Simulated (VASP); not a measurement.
TiSe2:

```
Se Ti
1.0
     3.60535    0.00000    0.00000
    -1.80268    3.12233    0.00000
     0.00000    0.00000    6.12176
Se Ti
2 1
Direct
  0.66667 0.33333 0.74480
  0.33333 0.66667 0.25520
  0.00000 0.00000 0.00000
```

Base run:

* Program: VASP 6.6.1
* Functional: BLYP
* Potentials or basis: VASP PAW PBE potentials, release 64 (Se, Ti_sv)
* Cutoff: 500 eV
* k mesh: 9 × 9 × 5
* Occupations: fermi-dirac, width 0.05 eV
* Spin: no spin polarisation

Its results: band gap on the k mesh zero (bands 12 and 13 overlap by 0.42 eV); pressure 1.2 GPa; largest force 0.329 eV/Å.

Q: The run is repeated on the same cell with these changes: functional from BLYP to LDA; potentials or basis from VASP PAW PBE potentials, release 64 (Se, Ti_sv) to VASP PAW LDA potentials, release 64 (Se, Ti_sv). What comes out?

A: Band gap on the k mesh zero (bands 12 and 13 overlap by 0.52 eV); pressure -8.4 GPa; largest force 0.764 eV/Å.

Caveats: the PAW data sets were made with another functional, which shifts forces and pressure a little (at least some runs); this functional lacks dispersion, which binds the layers, so the pressure and a relaxed spacing across them are unreliable (at least some runs); the cell stands under tension (at least some runs).

Wall time of the runs with 3 atoms in the input: BLYP single point, 53 s on one MPI rank of AMD EPYC 9R45 (Zen 5); LDA single point, 1.7 min on one MPI rank of Intel Xeon 8259CL. Launch command: `mpirun -np 1 vasp_std > vasp.out`. This isn't a like-for-like benchmark. The hosts were shared, so the times are rough.
